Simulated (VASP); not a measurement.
# Si2Te3 (P2/m) in VASP: relaxation of cell and atoms with PBE

Aim: the relaxation of cell and atoms of Si2Te3 with PBE.

Program: VASP 6.6.1. These are calculated values, not measurements. Logs are shortened: lines on timing, memory, paths and dates and some standing lists are left out, and cuts for length are marked.

### Step 1. The cell of the first run

Symmetry: P2/m, No. 10, monoclinic system. The conventional cell has a = 6.122 Å, b = 2.969 Å, c = 7.363 Å, α = 90.00°, β = 95.17°, γ = 90.00°. Si (site symmetry m) has 3 Si at 2.51 to 2.97 Å and 3 Te at 2.69 to 3.25 Å within 3.3 Å. Te (site symmetry m) has 2 Si at 2.69 to 2.75 Å and 3 Te at 2.97 to 3.43 Å within 3.5 Å. Te (site symmetry 2/m) has 6 Te at 2.97 to 3.77 Å and 2 Si at 3.25 Å within 3.9 Å.

The cell was built from a structure type or drawn by symmetry, and may not be a known phase.

### Step 2. Relaxation of cell and atoms, PBE

The input, INCAR:

```
PREC = Accurate
ENCUT = 500
EDIFF = 1E-7
ISMEAR = 0
SIGMA = 0.1
LREAL = False
LASPH = True
NELM = 120
ALGO = Normal
ISIF = 3
LWAVE = False
LCHARG = False
GGA = PE
IBRION = 2
NSW = 100
EDIFFG = -0.01
GGA_COMPAT = False
NELMIN = 4
```

The input, KPOINTS:

```
Automatic mesh
0
Gamma
  6 12 6
```

The input, POSCAR:

```
Si2Te3
1.0
    6.1223443024      0.0000000000      0.0000000000
    0.0000000000      2.9689677047      0.0000000000
   -0.6629463888      0.0000000000      7.3332825207
Si Te
2 3
Direct
    0.3216768291      0.0000000000      0.5713204217
    0.6783231709      0.0000000000      0.4286795783
    0.9398279512      0.0000000000      0.7425156069
    0.5000000000      0.0000000000      0.0000000000
    0.0601720488      0.0000000000      0.2574843931
```

Potentials or basis: VASP PAW PBE potentials, release 64 (Si, Te).

On the command line:

```
$ cat potpaw_PBE.64/Si/POTCAR potpaw_PBE.64/Te/POTCAR > POTCAR
$ mpirun -np 1 vasp_std > vasp.out
```

OUTCAR:

```text
PREC = Accurate
   ENCUT = 500
   EDIFF = 1E-7
   ISMEAR = 0
   LREAL = False
   LASPH = True
   NELM = 120
   ISIF = 3
   GGA = PE
   IBRION = 2
   NSW = 100
   EDIFFG = -0.01
   NELMIN = 4

 ion  position               nearest neighbor table
   1  0.322  0.000  0.571-   2 2.51   5 2.69   3 2.75   4 3.25
   2  0.678  0.000  0.429-   1 2.51   3 2.69   5 2.75   4 3.25
   3  0.940  0.000  0.743-   2 2.69   1 2.75   4 3.43
   4  0.500  0.000  0.000-   1 3.25   2 3.25   3 3.43   5 3.43
   5  0.060  0.000  0.257-   1 2.69   2 2.75   4 3.43

  LATTYP: Found a simple monoclinic cell.
 ALAT       =     6.1223443024
 B/A-ratio  =     0.4849396829
 C/A-ratio  =     1.2026745239
 COS(beta)  =    -0.0900352445

  Lattice vectors:

 A1 = (   6.1223443024,   0.0000000000,   0.0000000000)
 A2 = (   0.0000000000,   2.9689677047,   0.0000000000)
 A3 = (  -0.6629463888,   0.0000000000,   7.3332825207)

Analysis of symmetry for initial positions (statically):
=====================================================================
 Subroutine PRICEL returns:
 Original cell was already a primitive cell.

 Routine SETGRP: Setting up the symmetry group for a
 simple monoclinic supercell.

 Subroutine GETGRP returns: Found  4 space group operations
 (whereof  4 operations were pure point group operations)
 out of a pool of  4 trial point group operations.

The static configuration has the point symmetry C_2h.

Analysis of symmetry for dynamics (positions and initial velocities):
=====================================================================
 Subroutine PRICEL returns:
 Original cell was already a primitive cell.

 Routine SETGRP: Setting up the symmetry group for a
 simple monoclinic supercell.

 Subroutine GETGRP returns: Found  4 space group operations
 (whereof  4 operations were pure point group operations)
 out of a pool of  4 trial point group operations.

The dynamic configuration has the point symmetry C_2h.

 Subroutine INISYM returns: Found  4 space group operations
 (whereof  4 operations are pure point group operations),
 and found     1 'primitive' translations

----------------------------------------------------------------------------------------

                                     Primitive cell

  volume of cell :     133.2974

[... 116 lines left out ...]
  Fermi-wavevector in a.u.,A,eV,Ry     =   0.949421  1.794145 12.264289  0.901400
  Thomas-Fermi vector in A             =   2.077702
   LORBIT       =      0    0 simple, 1 ext, 2 COOP (PROOUT), +10 PAW based schemes
   GGA     = PE    functional components
   LHFCALC =     F    Hartree Fock is set to
   AEXX    =    0.0000 exact exchange contribution
   IVDW    =     0    specifies the selected vdW correction
   LEPSILON=     F    determine dielectric tensor
   LRPA    =     F    only Hartree local field effects (RPA)
 conjugate gradient relaxation of ions
 non-spin polarized calculation
 Gauss-broadening in eV      SIGMA  =   0.10
  energy-cutoff  :      500.00
  volume of cell :      133.30
 maximum number of plane-waves:      3413
 NGX is ok and might be reduce to    48
   NGX = 23   NGY = 11   NGZ = 27

--------------------------------------- Ionic step        1  -------------------------------------------

 number of electron      25.9999999 magnetization

 Free energy of the ion-electron system (eV)
  ---------------------------------------------------
  ext. energy  EPLUGINS =         0.00000000
  ---------------------------------------------------
  free energy    TOTEN  =       -18.84410220 eV

  energy without entropy =      -18.82957117  energy(sigma->0) =      -18.83683669

------------------------ aborting loop because EDIFF is reached ----------------------------------------

  FORCE on cell =-STRESS in cart. coord.  units (eV):
  Direction    XX          YY          ZZ          XY          YZ          ZX
  --------------------------------------------------------------------------------------
  -------------------------------------------------------------------------------------
  Total        0.2064031      0.6136369     -0.1566428      0.0000000      0.0000000     -0.4205558
  in kB        2.4808770      7.3756525     -1.8827788      0.0000000      0.0000000     -5.0549003
  external PRESSURE =       2.6579169 kB  Pullay stress =       0.0000000 kB
[... 98 lines left out ...]
  FREE ENERGIE OF THE ION-ELECTRON SYSTEM (eV)
  ---------------------------------------------------
  free  energy   TOTEN  =       -18.8528836396 eV

  energy  without entropy=      -18.8391888878  energy(sigma->0) =      -18.84603626

[... ionic steps 4 to 14 ...]

--------------------------------------- Ionic step       15  -------------------------------------------

 number of electron      25.9999998 magnetization

------------------------ aborting loop because EDIFF is reached ----------------------------------------
[... 73 lines left out ...]
--------------------------------------- Ionic step       17  -------------------------------------------

 number of electron      25.9999998 magnetization

 Free energy of the ion-electron system (eV)
  ---------------------------------------------------
  ext. energy  EPLUGINS =         0.00000000
  ---------------------------------------------------
  free energy    TOTEN  =       -18.87486601 eV

  energy without entropy =      -18.86383222  energy(sigma->0) =      -18.86934912

 E-fermi :   6.8343     XC(G=0):  -9.6332

 val. band max:        6.8292543426   @ k =   0.0000   0.4167   0.3333
 cond. band min:       6.8487350675   @ k =   0.0000   0.3333   0.5000
 fundamental gap:      0.0194807249
 Fermi energy:         6.8342966705

 k-point     1 :       0.0000    0.0000    0.0000
  band No.  band energies     occupation
      1      -6.8924      2.00000
      2      -5.5539      2.00000
      3      -5.2223      2.00000
      4      -1.9356      2.00000
      5      -1.1817      2.00000
      6       1.5669      2.00000
[... 457 lines left out ...]
      4      -0.2957      2.00000
      5       1.2605      2.00000
      6       1.4103      2.00000
[... 9 lines left out ...]
     16       8.2225      0.00000
     17       8.3702      0.00000

 [... further k-points ...]

------------------------ aborting loop because EDIFF is reached ----------------------------------------

  FORCE on cell =-STRESS in cart. coord.  units (eV):
  Direction    XX          YY          ZZ          XY          YZ          ZX
  --------------------------------------------------------------------------------------
  -------------------------------------------------------------------------------------
  Total       -0.0491615     -0.0427559     -0.0157691      0.0000000      0.0000000      0.0008232
  in kB       -0.5980406     -0.5201176     -0.1918287      0.0000000      0.0000000      0.0100141
  external PRESSURE =      -0.4366623 kB  Pullay stress =       0.0000000 kB
[... 20 lines left out ...]
  FREE ENERGIE OF THE ION-ELECTRON SYSTEM (eV)
  ---------------------------------------------------
  free  energy   TOTEN  =       -18.8748660109 eV

  energy  without entropy=      -18.8638322218  energy(sigma->0) =      -18.86934912

 reached required accuracy - stopping structural energy minimisation
```

OSZICAR:

```text
N       E                     dE             d eps       ncg     rms          rms(c)
DAV:   1     0.102980773985E+03    0.10298E+03   -0.98535E+03  4760   0.121E+03
DAV:   2    -0.122463547902E+02   -0.11523E+03   -0.11336E+03  6469   0.173E+02
DAV:   3    -0.189213527435E+02   -0.66750E+01   -0.65452E+01  6073   0.448E+01
[... 154 lines left out ...]
DAV:   2    -0.188748876126E+02    0.11032E-04   -0.39771E-04  5797   0.112E-01    0.218E-02
DAV:   3    -0.188748684956E+02    0.19117E-04   -0.28904E-05  6056   0.287E-02    0.102E-02
DAV:   4    -0.188748658415E+02    0.26540E-05   -0.10204E-05  5968   0.159E-02    0.374E-03
DAV:   5    -0.188748659550E+02   -0.11351E-06   -0.69036E-07  5516   0.458E-03    0.264E-03
DAV:   6    -0.188748660109E+02   -0.55894E-07   -0.22450E-08  2792   0.111E-03
  17 F= -.18874866E+02 E0= -.18869349E+02  d E =-.883832E-04
```

It took 28 min on 1 thread of Intel Xeon Platinum 8488C (Sapphire Rapids), shared host; peak memory 0.48 GiB.

What came out:

* Free energy: -18.8749 eV
* Relaxed volume: 26.34 Å³/atom
* Relaxed cell: a = 6.234 Å, b = 2.968 Å, c = 7.141 Å, α = 90.00°, β = 94.67°, γ = 90.00°
* Space group after relaxing (to 0.1 Å): P2/m (No. 10)
* Energy gained by relaxing: 6.2 meV/atom
* Ionic steps: 17
* Pressure after relaxing: 0.0 GPa
* Largest force after relaxing: 0.009 eV/Å
* Band gap on the k mesh: zero (bands 13 and 14 overlap by 4.02 eV)

Forces in eV/Å, atoms in the order of the input:
```
Si  -0.008  0.000 -0.002
Si   0.008  0.000  0.002
Te  -0.007  0.000 -0.006
Te   0.000  0.000  0.000
Te   0.007  0.000  0.006
```

The path:
| step | energy change (eV) | largest force (eV/Å) | pressure (GPa) | volume (Å³) |
| --- | --- | --- | --- | --- |
| 1 | 0.0000 | 0.2328 | 0.27 | 133.30 |
| 2 | -0.0085 | 0.1638 | -0.20 | 134.15 |
| 3 | -0.0088 | 0.1538 | -0.29 | 134.33 |
| 4 | -0.0133 | 0.1050 | -0.09 | 133.67 |
| 5 | -0.0153 | 0.0994 | 0.17 | 132.86 |
| 6 | -0.0173 | 0.0617 | -0.08 | 133.22 |
| 7 | -0.0176 | 0.0805 | -0.24 | 133.45 |
| 8 | -0.0191 | 0.0823 | -0.21 | 133.22 |
| 9 | -0.0233 | 0.0882 | -0.12 | 132.51 |
| 10 | -0.0278 | 0.0678 | 0.12 | 131.06 |
| 11 | -0.0291 | 0.0503 | -0.01 | 131.32 |
| 12 | -0.0291 | 0.0501 | -0.01 | 131.32 |
| 13 | -0.0298 | 0.0340 | 0.05 | 131.26 |
| 14 | -0.0303 | 0.0151 | 0.15 | 131.17 |
| 15 | -0.0307 | 0.0124 | -0.02 | 131.58 |
| 16 | -0.0307 | 0.0124 | -0.05 | 131.69 |
| 17 | -0.0308 | 0.0094 | -0.04 | 131.71 |

Final structure:
```cif
data_structure
_symmetry_space_group_name_H-M 'P 1'
_symmetry_Int_Tables_number 1
_cell_length_a 6.2344
_cell_length_b 2.9681
_cell_length_c 7.1412
_cell_angle_alpha 90.000
_cell_angle_beta 94.674
_cell_angle_gamma 90.000
_cell_volume 131.71
loop_
_atom_site_label
_atom_site_type_symbol
_atom_site_fract_x
_atom_site_fract_y
_atom_site_fract_z
_atom_site_occupancy
Si1 Si 0.32393 0.00000 0.58485 1
Si2 Si 0.67607 0.00000 0.41515 1
Te1 Te 0.92820 0.00000 0.74565 1
Te2 Te 0.50000 0.00000 0.00000 1
Te3 Te 0.07180 0.00000 0.25435 1
```

Caveat: spin-orbit coupling is left out, which moves the levels of the heavy elements.
